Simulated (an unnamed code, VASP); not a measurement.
Two plane-wave programs on InAs

```xyz
2
Lattice="-0.1271 3.0497 3.0497 3.0497 -0.1271 3.0497 3.0497 3.0497 -0.1271" Properties=species:S:1:pos:R:3 pbc="T T T"
In   -0.0193   -0.0193   -0.0193
As    1.5123    1.5123    1.5123
```

Change from the starting cell: epitaxial_111 strain +4.0%.

Alike in both runs: task single point; functional r2SCAN; k mesh 8 × 8 × 8; occupations fermi-dirac, width 0.02 eV; no spin polarisation.

|  | VASP | unnamed code |
| --- | --- | --- |
| version | VASP 6.6.1 | unnamed code |
| potentials or method | VASP PAW PBE potentials, release 64 (In_d, As) | plane waves, PAW |
| plane-wave cutoff (eV) | 520 | 500 |
| valence electrons in the cell | 18 | 28 |

|  | VASP | unnamed code | unnamed code less VASP |
| --- | --- | --- | --- |
| pressure (GPa) | -2.8 | -2.8 | +0.01 |
| traceless stress, the component that is largest in VASP (GPa) | 1.39 | 1.39 | -0.007 |
| rms of the force components (eV/Å) | 0.005 | 0.005 | -0.0006 |

VASP's potentials were made for PBE, not for r2SCAN. Atom by atom the forces differ by 0.001 eV/Å (rms over components). VASP's potentials hold 18 valence electrons a cell and the unnamed code's 28, so a difference there can come from the potentials and not from the codes.

How long it took:

- unnamed code: 6 s of wall time on 2 threads of an AMD EPYC 7R13 (Zen 3), started by `dft run input.yaml --threads 2 --pin off --max-ram 20275MiB --backend cpu --events-out ev --progress --plain --runs-dir out`.

Each run was timed once on a host shared with other jobs, which can slow it. A run may also have computed things that aren't shown. The unnamed code was a development build.
